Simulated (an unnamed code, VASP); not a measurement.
Two plane-wave programs on SnO

```
Sn O
1.0
     3.81982    0.00000    0.00000
     0.00000    3.81982    0.00000
     0.00000    0.00000   22.36457
Sn O
2 2
Direct
  0.50000 0.00000 0.44714
  0.00000 0.50000 0.55286
  0.00000 0.00000 0.50000
  0.50000 0.50000 0.50000
```

Alike in both runs: functional PBE; dispersion D3(BJ); k mesh 7 × 7 × 1; occupations gaussian, width 0.05 eV; no spin polarisation.

The unnamed code relaxed the structure, and its values are those at the end. VASP's run is a single point on that final structure, the one shown.

|  | VASP | unnamed code |
| --- | --- | --- |
| version | VASP 6.6.1 | unnamed code |
| potentials or method | VASP PAW PBE potentials, release 64 (Sn_d, O_h) | scalar-relativistic, plane waves, PAW |
| plane-wave cutoff (eV) | 1000 | 420 |
| valence electrons in the cell | 40 | 40 |

|  | VASP | unnamed code | unnamed code less VASP |
| --- | --- | --- | --- |
| gap on the k mesh at the Fermi level (eV) | 3.06 | 3.07 | +0.008 |
| rms of the force components (eV/Å) | 0.032 | 0.000 | -0.0316 |

The unnamed code's warnings: published levels not confirmed.

Time and hardware:

- unnamed code: 1.3 s of wall time on 4 threads of an AMD EPYC 9R45 (Zen 5), started by `dft run input.yaml --threads 4 --pin off --max-ram 5898MiB --backend cpu --events-out ev --progress --plain --runs-dir out`.

Each run was timed once on a shared host, so it is rough. The unnamed code's time covers its whole relaxation, of 2 steps. The unnamed code was a development build. These times show the scale of the cost.
